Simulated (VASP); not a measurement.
A run of VASP 6.6.1 is set up as follows.

INCAR

```
  PREC = Accurate
  ENCUT = 450
  EDIFF = 1E-7
  ISMEAR = 0
  SIGMA = 0.05
  LREAL = F
  LASPH = T
  NELM = 120
  ALGO = Normal
  ISIF = 2
  LWAVE = F
  LCHARG = F
  GGA = PS
  IBRION = 2
  NSW = 70
  EDIFFG = -0.02
  NELECT = 134.0
  GGA_COMPAT = F
  NELMIN = 4
  KPAR = 4
```

The input KPOINTS:

```
Automatic mesh
0
Gamma
  4 4 4
```

Contents of POSCAR:

```
Cd7Te8
1.0
    0.0000000000      6.4893430479     -6.4893430479
    6.4893430479      6.4893430479      0.0000000000
    6.4893430479      0.0000000000     -6.4893430479
Cd Te
7 8
Direct
    0.0000000000      0.5000000000      0.5000000000
    0.5000000000      0.0000000000      0.5000000000
    0.5000000000      0.5000000000      0.5000000000
    0.0000000000      0.0000000000      1.0000000000
    0.0000000000      0.5000000000      1.0000000000
    0.5000000000      0.0000000000      1.0000000000
    0.5000000000      0.5000000000      1.0000000000
    0.1250000000      0.1250000000      0.1250000000
    0.1250000000      0.6250000000      0.1250000000
    0.6250000000      0.1250000000      0.1250000000
    0.6250000000      0.6250000000      0.1250000000
    0.1250000000      0.1250000000      0.6250000000
    0.1250000000      0.6250000000      0.6250000000
    0.6250000000      0.1250000000      0.6250000000
    0.6250000000      0.6250000000      0.6250000000
```

Potentials or basis: VASP PAW PBE potentials, release 64 (Cd, Te).

The run is started by

```sh
$ cat potpaw_PBE.64/Cd/POTCAR potpaw_PBE.64/Te/POTCAR > POTCAR
$ mpirun -np 4 vasp_std > vasp.out
```

(1) What does it give for the energy gained by relaxing?

## Answers

(1) 44.5 meV/atom.

Caveat: the cell carries a net charge on a neutralising background, which shifts energy and pressure; the cell differs from its parent crystal (atoms taken out).

Run time: the PBEsol relaxation behind this (15 atoms in its input) took 8.4 min of wall time on 4 MPI ranks of Intel Xeon 6975P-C (Granite Rapids). The host was shared, so the time is rough.
